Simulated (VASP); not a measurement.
# GaP (GaP (110), 1 layers) in VASP: further runs

Runs on GaP (GaP (110), 1 layers). Level: PBE. Tasks: single point.

Everything below comes from runs of VASP 6.6.1. Logs are shortened: lines on timing, memory, paths and dates and some standing lists are left out, and cuts for length are marked.

## 1. The cell of the first run

The cell holds a slab with vacuum, 2 atoms: a = 3.893 Å, b = 5.506 Å, c = 13.000 Å, α = 90.00°, β = 90.00°, γ = 90.00°.

## 2. Single point, PBE

INCAR reads:

```
SYSTEM = GaP
PREC = Accurate
ENCUT = 520
EDIFF = 1E-7
ISMEAR = -1
SIGMA = 0.02
LREAL = .FALSE.
LASPH = .TRUE.
NELM = 60
ALGO = Normal
ISIF = 2
LWAVE = .FALSE.
LCHARG = .FALSE.
LDIPOL = .TRUE.
IDIPOL = 3
DIPOL = 0.5 0.5 0.500
GGA = PE
NBANDS = 16
```

KPOINTS reads:

```
regular mesh
0
G
  8 6 1
  0 0 0
```

POSCAR reads:

```
GaP
1.0
    3.8933171705      0.0000000000      0.0000000000
    0.0000000000      5.5059819451      0.0000000000
    0.0000000000      0.0000000000     13.0000000000
Ga P
1 1
Direct
    0.2500000000      0.1250000000      0.5000000000
    0.7500000000      0.8750000000      0.5000000000
```

Potentials or basis: VASP PAW PBE potentials, release 64 (Ga_d, P).

Run with:

```sh
$ cat potpaw_PBE.64/Ga_d/POTCAR potpaw_PBE.64/P/POTCAR > POTCAR
$ mpirun -np 1 vasp_std > vasp.out
```

OUTCAR:

```text
SYSTEM = GaP
   PREC = Accurate
   ENCUT = 520
   EDIFF = 1E-7
   ISMEAR = -1
   LREAL = .FALSE.
   LASPH = .TRUE.
   NELM = 60
   ISIF = 2
   GGA = PE

 ion  position               nearest neighbor table
   1  0.250  0.125  0.500-   2 2.38   2 2.38
   2  0.750  0.875  0.500-   1 2.38   1 2.38

  LATTYP: Found a simple orthorhombic cell.
 ALAT       =     3.8933171705
 B/A-ratio  =     1.4142135624
 C/A-ratio  =     3.3390549577

  Lattice vectors:

 A1 = (   3.8933171705,   0.0000000000,   0.0000000000)
 A2 = (   0.0000000000,   5.5059819451,   0.0000000000)
 A3 = (   0.0000000000,   0.0000000000,  13.0000000000)

Analysis of symmetry for initial positions (statically):
=====================================================================
 Subroutine PRICEL returns:
 Original cell was already a primitive cell.

 Routine SETGRP: Setting up the symmetry group for a
 simple orthorhombic supercell.

 Subroutine GETGRP returns: Found  4 space group operations
 (whereof  2 operations were pure point group operations)
 out of a pool of  8 trial point group operations.

The static configuration has the point symmetry C_1h.
 The point group associated with its full space group is C_2v.

Analysis of symmetry for dynamics (positions and initial velocities):
=====================================================================
 Subroutine PRICEL returns:
 Original cell was already a primitive cell.

 Routine SETGRP: Setting up the symmetry group for a
 simple orthorhombic supercell.

 Subroutine GETGRP returns: Found  4 space group operations
 (whereof  2 operations were pure point group operations)
 out of a pool of  8 trial point group operations.

The dynamic configuration has the point symmetry C_1h.
 The point group associated with its full space group is C_2v.

 Subroutine INISYM returns: Found  4 space group operations
 (whereof  2 operations are pure point group operations),
 and found     1 'primitive' translations

----------------------------------------------------------------------------------------

                                     Primitive cell

  volume of cell :     278.6749

  direct lattice vectors                    reciprocal lattice vectors
     3.893317171  0.000000000  0.000000000     0.256850381  0.000000000  0.000000000
     0.000000000  5.505981945  0.000000000     0.000000000  0.181620646  0.000000000
     0.000000000  0.000000000 13.000000000     0.000000000  0.000000000  0.076923077

  length of vectors
     3.893317171  5.505981945 13.000000000     0.256850381  0.181620646  0.076923077

  position of ions in fractional coordinates (direct lattice)
     0.250000000  0.125000000  0.500000000
     0.750000000  0.875000000  0.500000000

  ion indices of the primitive-cell ions
   primitive index   ion index
                 1           1
                 2           2

----------------------------------------------------------------------------------------

 KPOINTS: regular mesh

Automatic generation of k-mesh.
 Grid dimensions read from file:
 generate k-points for:    8    6    1

 Generating k-lattice:

  Cartesian coordinates                     Fractional coordinates (reciprocal lattice)
     0.032106298  0.000000000  0.000000000     0.125000000  0.000000000  0.000000000
     0.000000000  0.030270108  0.000000000     0.000000000  0.166666667  0.000000000
     0.000000000  0.000000000  0.076923077     0.000000000  0.000000000  1.000000000

  Length of vectors
     0.032106298  0.030270108  0.076923077

  Shift w.r.t. Gamma in fractional coordinates (k-lattice)
     0.000000000  0.000000000  0.000000000

 Subroutine IBZKPT returns following result:
 ===========================================

 Found     20 irreducible k-points:

 Following reciprocal coordinates:
            Coordinates               Weight
  0.000000  0.000000  0.000000      1.000000
  0.125000  0.000000  0.000000      2.000000
  0.250000  0.000000  0.000000      2.000000
  0.375000  0.000000  0.000000      2.000000
  0.500000  0.000000  0.000000      1.000000
  0.000000  0.166667  0.000000      2.000000
[... 12 lines left out ...]
  0.375000  0.500000  0.000000      2.000000
  0.500000  0.500000  0.000000      1.000000
   k-points           NKPTS =     20   k-points in BZ     NKDIM =     20   number of bands    NBANDS=     16
   number of dos      NEDOS =    301   number of ions     NIONS =      2
   total plane-waves  NPLWV = 123480
   dimension x,y,z NGX =    30 NGY =   42 NGZ =   98
   dimension x,y,z NGXF=    60 NGYF=   84 NGZF=  196
   ions per type =               1   1
   NGX,Y,Z   is equivalent  to a cutoff of  12.81, 12.68, 12.53 a.u.
   NGXF,Y,Z  is equivalent  to a cutoff of  25.62, 25.36, 25.06 a.u.
 SYSTEM =  GaP
   PREC   = accura    normal or accurate (medium, high low for compatibility)
   ISTART =      0    job   : 0-new  1-cont  2-samecut
   ICHARG =      2    charge: 1-file 2-atom 10-const
   ISPIN  =      1    spin polarized calculation?
   LNONCOLLINEAR =      F non collinear calculations
   LSORBIT =      F    spin-orbit coupling
   LASPH  =      T    aspherical Exc in radial PAW
   ENCUT  =  520.0 eV  38.22 Ry    6.18 a.u.   7.24 10.24 24.17*2*pi/ulx,y,z
   NELM   =     60;   NELMIN=  2; NELMDL= -5     # of ELM steps
   EDIFF  = 0.1E-06   stopping-criterion for ELM
   LREAL  =      F    real-space projection
   EDIFFG = 0.1E-05   stopping-criterion for IOM
   NSW    =      0    number of steps for IOM
   IBRION =     -1    ionic relax: 0-MD 1-quasi-New 2-CG
   NFREE  =      0    steps in history (QN), initial steepest desc. (CG)
   ISIF   =      2    stress and relaxation
   ISYM   =      2    0-nonsym 1-usesym 2-fastsym
   POTIM  = 0.5000    time-step for ionic-motion
   TEBEG  =    0.0;   TEEND  =   0.0 temperature during run
   PSTRESS=    0.0 pullay stress
   NELECT =      18.0000    total number of electrons
   NUPDOWN=      -1.0000    fix difference up-down
   EMIN   =  10.00;   EMAX   =-10.00  energy-range for DOS
   EFERMI =   0.00;   METHOD = LEGACY
   ISMEAR =    -1;   SIGMA  =   0.02  broadening in eV -4-tet -1-fermi 0-gaus
   EFERMI_NEDOS =   21; number of points for ismear=-14 and -15
   IALGO  =     38    algorithm
   IMIX   =      4    mixing-type and parameters
     AMIX     =   0.40;   BMIX     =  1.00
     AMIX_MAG =   1.60;   BMIX_MAG =  1.00
  volume/ion in A,a.u.               =     139.34       940.30
  Fermi-wavevector in a.u.,A,eV,Ry     =   0.656850  1.241267  5.870264  0.431452
  Thomas-Fermi vector in A             =   1.728172
   LORBIT       =      0    0 simple, 1 ext, 2 COOP (PROOUT), +10 PAW based schemes
   GGA     = PE    functional components
   LHFCALC =     F    Hartree Fock is set to
   AEXX    =    0.0000 exact exchange contribution
   IVDW    =     0    specifies the selected vdW correction
   LEPSILON=     F    determine dielectric tensor
   LRPA    =     F    only Hartree local field effects (RPA)
 non-spin polarized calculation
  energy-cutoff  :      520.00
  volume of cell :      278.67
 maximum number of plane-waves:      7536
 NGX is ok and might be reduce to    30
   NGX = 15   NGY = 21   NGZ = 49

 dipolmoment           0.000000      0.000000      0.000000 electrons x Angstroem

 number of electron      17.9999999 magnetization

 dipolmoment           0.000000      0.000000     -0.000000 electrons x Angstroem

 Free energy of the ion-electron system (eV)
  ---------------------------------------------------
  ext. energy  EPLUGINS =         0.00000000
  ---------------------------------------------------
  free energy    TOTEN  =        -6.40149391 eV

  energy without entropy =       -6.39873531  energy(sigma->0) =       -6.40011461

 E-fermi :  -3.5667     XC(G=0):  -2.6592

 val. band max:       -3.6306402582   @ k =   0.5000   0.1667   0.0000
 cond. band min:      -3.5434614869   @ k =   0.3750   0.5000   0.0000
 fundamental gap:      0.0871787712
 Fermi energy:        -3.5667225951

 k-point     1 :       0.0000    0.0000    0.0000
  band No.  band energies     occupation
      1     -18.3569      2.00000
      2     -18.3356      2.00000
      3     -18.2903      2.00000
      4     -18.2541      2.00000
      5     -18.2160      2.00000
      6     -13.5099      2.00000
[... 8 lines left out ...]
     15       2.4340      0.00000
     16       3.0813      0.00000

 k-point     2 :       0.1250    0.0000    0.0000
  band No.  band energies     occupation
      1     -18.3559      2.00000
      2     -18.3354      2.00000
      3     -18.2994      2.00000
      4     -18.2429      2.00000
      5     -18.2177      2.00000
      6     -13.3947      2.00000
[... 8 lines left out ...]
     15       2.1674      0.00000
     16       2.6614      0.00000

 k-point     3 :       0.2500    0.0000    0.0000
  band No.  band energies     occupation
      1     -18.3534      2.00000
      2     -18.3349      2.00000
      3     -18.3158      2.00000
      4     -18.2217      2.00000
      5     -18.2215      2.00000
      6     -13.0715      2.00000
[... 8 lines left out ...]
     15       2.7454      0.00000
     16       3.1288      0.00000

 k-point     4 :       0.3750    0.0000    0.0000
  band No.  band energies     occupation
      1     -18.3500      2.00000
      2     -18.3343      2.00000
      3     -18.3307      2.00000
      4     -18.2257      2.00000
      5     -18.2025      2.00000
      6     -12.6409      2.00000
[... 8 lines left out ...]
     15       2.9519      0.00000
     16       3.8015      0.00000
[... 248 lines left out ...]
 k-point    18 :       0.2500    0.5000    0.0000
  band No.  band energies     occupation
      1     -18.3528      2.00000
      2     -18.3350      2.00000
      3     -18.3164      2.00000
      4     -18.2217      2.00000
      5     -18.2214      2.00000
      6     -13.0264      2.00000
[... 8 lines left out ...]
     15       2.5832      0.00000
     16       2.9273      0.00000

 k-point    19 :       0.3750    0.5000    0.0000
  band No.  band energies     occupation
      1     -18.3495      2.00000
      2     -18.3344      2.00000
      3     -18.3315      2.00000
      4     -18.2256      2.00000
      5     -18.2024      2.00000
      6     -12.6020      2.00000
[... 8 lines left out ...]
     15       3.4621      0.00000
     16       3.9471      0.00000

 k-point    20 :       0.5000    0.5000    0.0000
  band No.  band energies     occupation
      1     -18.3463      2.00000
      2     -18.3392      2.00000
      3     -18.3342      2.00000
      4     -18.2273      2.00000
      5     -18.1948      2.00000
      6     -12.3676      2.00000
[... 8 lines left out ...]
     15       3.9203      0.00000
     16       3.9544      0.00000

------------------------ aborting loop because EDIFF is reached ----------------------------------------

 vacuum level on the upper side and lower side of the slab       (xc-potential included)        -0.075        -0.075

  FORCE on cell =-STRESS in cart. coord.  units (eV):
  Direction    XX          YY          ZZ          XY          YZ          ZX
  --------------------------------------------------------------------------------------
  -------------------------------------------------------------------------------------
  Total       -2.2920955     -2.9617067     -0.0026395      0.0000000      0.0000000      0.0000000
  in kB      -13.1778745    -17.0276499     -0.0151751      0.0000000      0.0000000      0.0000000
  external PRESSURE =     -10.0735665 kB  Pullay stress =       0.0000000 kB

 VOLUME and BASIS-vectors are now :
 -----------------------------------------------------------------------------
  energy-cutoff  :      520.00
  volume of cell :      278.67
      direct lattice vectors                 reciprocal lattice vectors
     3.893317171  0.000000000  0.000000000     0.256850381  0.000000000  0.000000000
     0.000000000  5.505981945  0.000000000     0.000000000  0.181620646  0.000000000
     0.000000000  0.000000000 13.000000000     0.000000000  0.000000000  0.076923077

 POSITION                                       TOTAL-FORCE (eV/Angst)
 -----------------------------------------------------------------------------------
      0.97333      0.68825      6.50000         0.000000     -1.781585      0.000000
      2.91999      4.81773      6.50000         0.000000      1.781585      0.000000
 -----------------------------------------------------------------------------------
    total drift:                                0.000000      0.000001     -0.000000

  FREE ENERGIE OF THE ION-ELECTRON SYSTEM (eV)
  ---------------------------------------------------
  free  energy   TOTEN  =        -6.4014939085 eV

  energy  without entropy=       -6.3987353123  energy(sigma->0) =       -6.40011461

 vacuum level on the upper side and lower side of the slab         1.418         1.418
```

Wall time 2 min (1 thread of AMD EPYC 7R13 (Zen 3), shared host); peak memory 0.35 GiB.

Results:

```yaml
Free_energy: -6.4015 eV
Largest_force: 1.782 eV/Å
Band_gap_on_the_k_mesh: zero (filled and empty bands overlap)
```

Forces in eV/Å, atoms in the order of the input:
```
Ga   0.000 -1.782  0.000
P    0.000  1.782  0.000
```

## 3. Single point, PBE

This run uses another cell than the first one, of 171.49 Å³/atom, 1.231 times its volume.

INCAR reads:

```
ALGO = Normal
DIPOL = 0.5 0.5 0.500
EDIFF = 1E-6
ENCUT = 520
GGA = PE
IDIPOL = 3
ISIF = 2
ISMEAR = -1
LASPH = True
LCHARG = True
LDIPOL = True
LELF = True
LREAL = False
LVACPOTAV = True
LVHAR = True
LWAVE = False
NBANDS = 16
NELM = 100
PREC = Accurate
SIGMA = 0.02
```

KPOINTS reads:

```
k-points
0
Gamma
  8 6 1
```

POSCAR, as its differences from that of step 2:

```diff
@@ -4,3 +4,3 @@
     0.0000000000      5.5059819451      0.0000000000
-    0.0000000000      0.0000000000     13.0000000000
+    0.0000000000      0.0000000000     16.0000000000
 Ga P
```

Potentials or basis: VASP PAW PBE potentials, release 64 (Ga_d, P).

Run with:

```sh
$ cat potpaw_PBE.64/Ga_d/POTCAR potpaw_PBE.64/P/POTCAR > POTCAR
$ mpirun -np 1 vasp_std > vasp.out
```

It took 2.5 min on 1 thread of AMD EPYC 7R13 (Zen 3), shared host; peak memory 0.42 GiB.

The run converged. Its results:

| Item | Value |
| --- | --- |
| Free energy | -6.4015 eV |
| Largest force | 1.782 eV/Å |
| Band gap on the k mesh | zero (filled and empty bands overlap) |

Forces in eV/Å, atoms in the order of the input:
```
Ga   0.000 -1.782  0.000
P    0.000  1.782  0.000
```

Levels at points of the mesh, in eV from the Fermi level:
```tsv
k point	band 7	band 8	band 9	band 10	band 11	band 12
(0.00, 0.00, 0.00)	-3.52	-1.17	-0.89	0.22	3.36	3.66
(0.50, 0.00, 0.00)	-5.79	-1.25	0.03	0.12	2.26	4.20
(0.00, 0.50, 0.00)	-4.05	-1.04	-0.85	1.59	2.96	3.03
(0.50, 0.50, 0.00)	-5.71	-1.65	-0.53	0.08	2.43	6.17
```

## 4. Single point, PBE

This run uses another cell than the first one, of 171.49 Å³/atom, 1.231 times its volume.

INCAR reads:

```
SYSTEM = GaP
  PREC = Accurate
  ENCUT = 520
  EDIFF = 1E-6
  ISMEAR = -1
  SIGMA = 0.02
  LREAL = .FALSE.
  LASPH = .TRUE.
  NELM = 60
  ALGO = Normal
  ISIF = 2
  LWAVE = .FALSE.
  LCHARG = .FALSE.
  LDIPOL = .TRUE.
  IDIPOL = 3
  DIPOL = 0.5 0.5 0.500
  GGA = PE
  NBANDS = 16
  EFIELD = -0.2
```

KPOINTS reads:

```
Automatic mesh
0
G
  8 6 1
  0 0 0
```

POSCAR is that of step 3.

Run with:

```sh
$ cat potpaw_PBE.64/Ga_d/POTCAR potpaw_PBE.64/P/POTCAR > POTCAR
$ mpirun -np 1 vasp_std > vasp.out
```

It took 2.8 min on 1 thread of AMD EPYC 7R13 (Zen 3), shared host; peak memory 0.42 GiB.

The run converged. Its results:

```
Free energy            : -6.4080 eV
Largest force          : 1.781 eV/Å
Band gap on the k mesh : zero (filled and empty bands touch)
```

Forces on the atoms (eV/Å):
```
Ga   0.000 -1.781  0.031
P    0.000  1.781 -0.031
```

Levels at points of the mesh, in eV from the Fermi level:
```
           k point  band 7  band 8  band 9  band 10  band 11  band 12
(0.00, 0.00, 0.00)   -3.52   -1.17   -0.89     0.22     3.36     3.63
(0.50, 0.00, 0.00)   -5.79   -1.25    0.03     0.12     2.26     4.19
(0.00, 0.50, 0.00)   -4.05   -1.04   -0.85     1.59     2.95     3.04
(0.50, 0.50, 0.00)   -5.71   -1.65   -0.53     0.08     2.43     6.15
```

## 5. Single point, PBE

This run uses another cell than the first one, of 171.49 Å³/atom, 1.231 times its volume.

INCAR reads:

```
PREC = Accurate
ENCUT = 520
EDIFF = 1E-7
ISMEAR = -1
SIGMA = 0.02
LREAL = False
LASPH = True
NELM = 80
ALGO = Normal
ISIF = 2
LWAVE = False
LCHARG = True
LDIPOL = True
IDIPOL = 3
DIPOL = 0.5 0.5 0.500
GGA = PE
LELF = True
LVHAR = True
LVACPOTAV = True
EFIELD = -0.2
NBANDS = 16
```

KPOINTS reads:

```
Automatic mesh
0
Gamma
  8 6 1
```

POSCAR is that of step 4.

Run with:

```sh
$ cat potpaw_PBE.64/Ga_d/POTCAR potpaw_PBE.64/P/POTCAR > POTCAR
$ mpirun -np 1 vasp_std > vasp.out
```

Run time: 3.1 min. Hardware: 1 thread of AMD EPYC 7R13 (Zen 3), shared host; peak memory 0.42 GiB.

It converged, with:

* Free energy: -6.4080 eV
* Largest force: 1.781 eV/Å
* Band gap on the k mesh: zero (filled and empty bands touch)

Forces on the atoms (eV/Å):
```
Ga   0.000 -1.781  0.031
P    0.000  1.781 -0.031
```

Levels at points of the mesh, in eV from the Fermi level:
```tsv
k point	band 5	band 6	band 7	band 8	band 9	band 10	band 11	band 12	band 13	band 14
(0.00, 0.00, 0.00)	-14.65	-9.94	-3.52	-1.17	-0.89	0.22	3.36	3.63	4.15	5.11
(0.50, 0.00, 0.00)	-14.63	-8.83	-5.79	-1.25	0.03	0.12	2.26	4.19	4.83	6.47
(0.00, 0.50, 0.00)	-14.65	-9.89	-4.05	-1.04	-0.85	1.59	2.95	3.04	5.09	5.48
(0.50, 0.50, 0.00)	-14.63	-8.80	-5.71	-1.65	-0.53	0.08	2.43	6.15	6.53	6.69
```

## 6. Overview

```tsv
cell	electric field (eV/Å)	gap on the mesh (eV)	largest force (eV/Å)
a = 3.893, b = 5.506, c = 13.000 Å, 2 atoms	-	none	1.78
a = 3.893, b = 5.506, c = 16.000 Å, 2 atoms	-	none	1.78
a = 3.893, b = 5.506, c = 16.000 Å, 2 atoms	0.2	none	1.78
```

Alike in all rows: task single point; level PBE; potentials or basis VASP PAW PBE potentials, release 64 (Ga_d, P); no spin polarisation; k mesh 8 × 6 × 1; cutoff (eV) 520; smearing fermi-dirac 0.02 eV.

Absolute energies hang on the potentials; compare differences alone.
